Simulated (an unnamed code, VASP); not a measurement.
**MgSe in VASP and in the unnamed code**

File INCAR:

```
PREC = Accurate
ENCUT = 600
EDIFF = 1E-6
ISMEAR = 0
SIGMA = 0.02
LREAL = False
LASPH = True
NELM = 120
ALGO = Normal
ISIF = 2
LWAVE = False
LCHARG = True
GGA = PS
LELF = True
LVHAR = True
NBANDS = 16
GGA_COMPAT = False
```

Contents of KPOINTS:

```
Automatic mesh
0
Gamma
  8 6 6
```

File POSCAR:

```
MgSe
1.0
    4.1056843466      0.0000000000      0.0000000000
    0.0000000000      5.8063145105      0.0000000000
    0.0000000000      0.0000000000      4.2926833143
Mg Se
2 2
Direct
    0.0000000000     -0.0047175406     -0.0000050500
    0.5000000000      0.4952824594      0.4999949500
    0.5000000000      0.2547175406     -0.0000050500
    0.0000000000      0.7547175406      0.4999949500
```

Input for the unnamed code:

```yaml
crystal:
  lattice:
    - [4.1056843466, 0.0, 0.0]
    - [0.0, 5.8063145105, 0.0]
    - [0.0, 0.0, 4.2926833143]
  atoms:
    - { symbol: Mg, position: [0.0, -0.0047175406, -5.05e-06] }
    - { symbol: Se, position: [0.5, 0.2547175406, -5.05e-06] }
    - { symbol: Mg, position: [0.5, 0.4952824594, 0.49999495] }
    - { symbol: Se, position: [0.0, 0.7547175406, 0.49999495] }
basis:
  ecutwfc: 420
kpoints:
  mp_grid: { grid: [8, 6, 6] }
  band_path:
    path:
      - [[0.0, 0.0, 0.0], [0.0, 1.0, 0.0], [-0.25, 1.0, 0.0]]
      - [[-0.75, 0.0, 0.0], [0.0, 0.0, 0.0], [0.0, 0.0, 0.77329179]]
      - [[0.0, 1.0, 0.22670821], [0.0, 1.0, 0.0]]
      - [[0.0, 0.0, 0.0], [-0.5, 0.5, 0.0], [-0.5, 0.5, 0.5], [0.0, 0.5, 0.5], [0.0, 0.0, 0.0], [-0.5, 0.0, 0.5], [-0.5, 0.5, 0.5]]
    npoints: 10
hamiltonian:
  xc: pbesol
  pseudopotentials: { kind: paw, paw: { folder: soft_1 } }
scf:
  occupations: { method: gaussian, width: 0.02 }
  n_extra_bands: 8
output:
  forces: true
  stress: true
  eigenvalues: true
```

Alike in both runs: task single point; functional PBEsol; k mesh 8 × 6 × 6; occupations gaussian, width 0.02 eV; no spin polarisation.

```csv
,VASP,unnamed code
version,VASP 6.6.1,unnamed code
potentials or method,"VASP PAW PBE potentials, release 64 (Mg, Se), cutoff 600 eV","scalar-relativistic, plane waves, PAW"
valence electrons in the cell,16,52
```

```csv
,VASP,unnamed code,unnamed code less VASP
gap on the k mesh at the Fermi level (eV),2.47,2.47,-0.002
least direct gap on the mesh (eV),2.47,2.47,-0.002
pressure (GPa),1.0,1.0,0.00
```

VASP's potentials were made for PBE, not for PBEsol, and the unnamed code warns of the same on its side. The functional is the same, so the differences come from potentials, cutoffs and numerics. VASP's potentials hold 16 valence electrons a cell and the unnamed code's 52, so a difference there can come from the potentials and not from the codes.

Cost of the runs:

|  | VASP | unnamed code |
| --- | --- | --- |
| wall time | not given | 4.8 s |
| run on | 1 core | 4 threads |
| processor | AMD EPYC 7R13 | Intel Xeon 6975P-C (Granite Rapids) |
| launch command | `mpirun -np 1 vasp_std > vasp.out` | `dft run input.yaml --threads 4 --pin off --max-ram 10240MiB --backend cpu --events-out ev --progress --plain --runs-dir out` |

Each time is that of a single run on a shared host, so it is rough. A time includes anything else that the run computed. The unnamed code was a development build.
